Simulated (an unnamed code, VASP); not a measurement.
Two plane-wave programs on Si4Cl

The input INCAR:

```
PREC = Accurate
ENCUT = 600
EDIFF = 1E-6
ISMEAR = 0
SIGMA = 0.1
LREAL = False
LASPH = True
NELM = 100
ALGO = Normal
ISIF = 3
LWAVE = False
LCHARG = False
GGA = PE
IBRION = 2
NSW = 90
EDIFFG = -0.04
```

The input KPOINTS:

```
Automatic mesh
0
Gamma
  6 6 6
```

Contents of POSCAR:

```
Si4Cl
1.0
   -2.2297016900      2.2297016900      4.2158001100
    2.2297016900     -2.2297016900      4.2158001100
    2.2297016900      2.2297016900     -4.2158001100
Si Cl
4 1
Direct
    0.2450000000      0.2450000000      0.0000000000
    0.7550000000      0.7550000000      0.0000000000
    0.5000000000      0.0000000000      0.5000000000
    0.0000000000      0.5000000000      0.5000000000
    0.0000000000      0.0000000000      0.0000000000
```

Input for the unnamed code:

```yaml
crystal:
  lattice:
    - [-2.22970169, 2.22970169, 4.21580011]
    - [2.22970169, -2.22970169, 4.21580011]
    - [2.22970169, 2.22970169, -4.21580011]
  atoms:
    - { symbol: Si, position: [0.245, 0.245, 0.0] }
    - { symbol: Si, position: [0.755, 0.755, 0.0] }
    - { symbol: Si, position: [0.5, 0.0, 0.5] }
    - { symbol: Si, position: [0.0, 0.5, 0.5] }
    - { symbol: Cl, position: [0.0, 0.0, 0.0] }
basis:
  ecutwfc: 420
kpoints:
  mp_grid: { grid: [6, 6, 6] }
hamiltonian:
  xc: pbe
scf:
  occupations: { method: gaussian, width: 0.1 }
  lower_state_search: "off"
output:
  forces: true
  stress: true
  eigenvalues: true
relax:
  adjacent_minimum: "off"
  f_tol: 0.04
  max_steps: 70
  cell: { stress_tol: 0.4 }
```

Change from the starting cell: species swapped into the PbF4 type (I4/mmm, No. 139).

Alike in both runs: task relaxation of cell and atoms; functional PBE; k mesh 6 × 6 × 6; occupations gaussian, width 0.1 eV; no spin polarisation.

|  | VASP | unnamed code |
| --- | --- | --- |
| version | VASP 6.6.1 | unnamed code |
| potentials or method | VASP PAW PBE potentials, release 64 (Si, Cl), cutoff 600 eV | scalar-relativistic, plane waves, PAW |
| valence electrons in the cell | 23 | 23 |

VASP gave:

| Property | Result |
| --- | --- |
| gap on the k mesh at the Fermi level, each at its own relaxed structure (eV) | none |
| relaxed volume (Å³/atom) | 22.14 |
| relaxed cell length with the largest relative difference (Å) | 6.055 |

Problem. What did the unnamed code give for the same quantities?

Solution. gap on the k mesh at the Fermi level, each at its own relaxed structure (eV): none; relaxed volume (Å³/atom): 21.76; relaxed cell length with the largest relative difference (Å): 5.986.

A gap of «none» marks a metal or a gap that the smearing closes.

Noted on VASP's run: the volume moved by over 15 %.

Run times:

|  | unnamed code | VASP |
| --- | --- | --- |
| wall time | 19 s | not given |
| run on | 1 thread | 1 core |
| processor | Intel Xeon 6975P-C (Granite Rapids) | Intel Xeon 8259CL |
| launch command | `dft run input.yaml --threads 1 --pin off --max-ram 2560MiB --backend cpu --events-out ev --progress --plain --runs-dir out` | `mpirun -np 1 vasp_std > vasp.out` |

Each time is that of a single run on a shared host, so it is rough. The unnamed code's time covers its whole relaxation, of 11 steps. The unnamed code was a development build.
